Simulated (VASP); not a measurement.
A run of VASP 6.6.1 is set up as follows.

INCAR

```
SYSTEM = W
  PREC = Accurate
  ENCUT = 520
  EDIFF = 1E-8
  ISMEAR = -1
  SIGMA = 0.08
  LREAL = .FALSE.
  LASPH = .TRUE.
  NELM = 80
  ALGO = Normal
  ISIF = 2
  LWAVE = .FALSE.
  LCHARG = .FALSE.
  GGA = PE
  LEFG = .TRUE.
  NBANDS = 13
```

File KPOINTS:

```
Automatic mesh
0
G
  14 14 14
  0 0 0
```

Contents of POSCAR:

```
W
1.0
   -1.5803292184      1.5803292184      1.5922712528
    1.5803292184     -1.5803292184      1.5922712528
    1.6042132872      1.6042132872     -1.5922712528
W
1
Direct
    0.0000000000      0.0000000000      0.0000000000
```

Potentials or basis: VASP PAW PBE potentials, release 64 (W_sv).

Launch:

```sh
$ cat potpaw_PBE.64/W_sv/POTCAR > POTCAR
$ mpirun -np 1 vasp_std > vasp.out
```

Task: Predict the band gap on the k mesh.

Result: Zero (band 7 reaches 16.04 eV, above the bottom of band 8 at 10.08 eV).

Task: Estimate the pressure.

Result: 0.5 GPa.

Electric field gradients, principal values (V/Å²):
```tsv
atom	least	middle	greatest (by size)
1 W	-1.261	-2.069	3.330
```

Caveat: the cell differs from its parent crystal (xy shear strain of +1.5 %); without QUAD_EFG the Cq values of the log hold for a quadrupole moment of 1 mb, not for the nuclei; spin-orbit coupling is left out, which moves the levels of the heavy elements.

Time and hardware: the VASP run behind this took 34 s of wall time on one MPI rank of Intel Xeon 6975P-C (Granite Rapids). The host was shared with other jobs, which can slow a run.
